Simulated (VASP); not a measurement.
**TaN: relaxation of cell and atoms with PBE**

The system is TaN.

```
CELL_PARAMETERS angstrom
0.00000 2.19500 2.19500
2.19500 0.00000 2.19500
2.19500 2.19500 0.00000
ATOMIC_POSITIONS crystal
Ta 0.00000 0.00000 0.00000
N 0.50000 0.50000 0.50000
```

```json
{
 "Program": "VASP 6.6.1",
 "Task": "relaxation of cell and atoms",
 "Functional": "PBE",
 "Potentials or basis": "VASP PAW PBE potentials, release 64 (Ta_pv, N)",
 "Cutoff": "600 eV",
 "k mesh": "16 × 16 × 16",
 "Occupations": "gaussian, width 0.1 eV",
 "Spin": "no spin polarisation",
 "Dipole correction": "no",
 "Further INCAR settings": "ALGO = Normal; EDIFF = 1e-07; IBRION = 2; EDIFFG = -0.002; NSW = 100; ISIF = 3"
}
```

| Quantity | Value |
| --- | --- |
| Relaxed volume | 10.80 Å³/atom |
| Relaxed cell | a = 3.126 Å, b = 3.126 Å, c = 3.126 Å, α = 60.00°, β = 60.00°, γ = 60.00° |
| Space group after relaxing (to 0.1 Å) | Fm-3m (No. 225) |
| Energy gained by relaxing | 4.8 meV/atom |
| Ionic steps | 12 |
| Pressure after relaxing | 0.0 GPa |
| Band gap on the k mesh | zero (bands 8 and 9 overlap by 3.92 eV) |

The path:
| step | energy change (eV) | largest force (eV/Å) | pressure (GPa) | volume (Å³) |
| --- | --- | --- | --- | --- |
| 1 | 0.0000 | 0.0000 | 7.14 | 21.15 |
| 2 | 0.0373 | 0.0000 | -13.91 | 22.63 |
| 3 | -0.0096 | 0.0000 | -0.10 | 21.60 |
| 4 | -0.0096 | 0.0000 | 0.03 | 21.59 |
| 5 | -0.0096 | 0.0000 | 0.03 | 21.59 |
| 6 | -0.0096 | 0.0000 | 0.03 | 21.59 |
| 7 | -0.0096 | 0.0000 | 0.03 | 21.59 |
| 8 | -0.0096 | 0.0000 | 0.03 | 21.59 |
| 9 | -0.0096 | 0.0000 | 0.03 | 21.59 |
| 10 | -0.0096 | 0.0000 | 0.03 | 21.59 |
| 11 | -0.0096 | 0.0000 | 0.03 | 21.59 |
| 12 | -0.0096 | 0.0000 | 0.03 | 21.59 |

Final structure:
```yaml
crystal:
  lattice:
    - [0.00000, 2.21010, 2.21010]
    - [2.21010, 0.00000, 2.21010]
    - [2.21010, 2.21010, 0.00000]
  atoms:
    - { symbol: Ta, position: [0.00000, 0.00000, 0.00000] }
    - { symbol: N, position: [0.50000, 0.50000, 0.50000] }
```

Levels at points of the mesh, in eV from the Fermi level:
```
           k point  band 5  band 6  band 7  band 8  band 9  band 10  band 11  band 12
(0.00, 0.00, 0.00)   -3.78   -3.78   -3.78   -2.06   -2.06    -2.06     0.07     0.07
(0.50, 0.00, 0.00)  -10.24   -7.46   -7.46    1.86    1.86     1.95     3.78     7.38
(0.50, 0.50, 0.00)   -6.61   -5.35   -4.60   -4.60    2.08     3.47     3.47     4.38
```

Run time: 4.1 min on 1 thread of Intel Xeon 8481C, on a shared host, peak memory 0.21 GiB.

Caveat: the highest band is partly filled, so the run has too few bands; spin-orbit coupling is left out, which moves the levels of the heavy elements.
